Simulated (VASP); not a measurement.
Here is a VASP 6.6.1 calculation.

Contents of INCAR:

```
SYSTEM = P
ALGO = Normal
EDIFF = 1E-6
ENCUT = 500
GGA = CA
GGA_COMPAT = .False.
ISIF = 2
ISMEAR = -1
LASPH = .True.
LCHARG = .False.
LREAL = .False.
LWAVE = .False.
NBANDS = 12
NELM = 120
PREC = Accurate
SIGMA = 0.02
```

KPOINTS

```
k-points
0
Gamma
  9 9 9
  0 0 0
```

File POSCAR:

```
P
1.0
    1.7099246306      0.9872254458      2.9360072287
   -1.7099246306      0.9872254458      2.9360072287
    0.0000000000     -1.9744508915      2.9360072287
P
2
Direct
    0.2335553723      0.2335553723      0.2335553723
    0.7664446277      0.7664446277      0.7664446277
```

Potentials or basis: VASP PAW LDA potentials, release 64 (P).

Command:

```bash
$ cat potpaw_LDA.64/P/POTCAR > POTCAR
$ mpirun -np 1 vasp_std > vasp.out
```

**Question.** Predict the pressure.

**Answer.** -0.2 GPa.

**Question.** Estimate the band gap on the k mesh.

**Answer.** Zero (bands 5 and 6 overlap by 0.97 eV).

Forces in eV/Å, atoms in the order of the input:
```
P    0.000  0.000 -0.038
P    0.000  0.000  0.038
```

The LDA single point behind this (2 atoms in its input) took 21 s (wall time) on one MPI rank of Intel Xeon Platinum 8259CL (Skylake/Cascade Lake). The host was shared, so the time is rough.
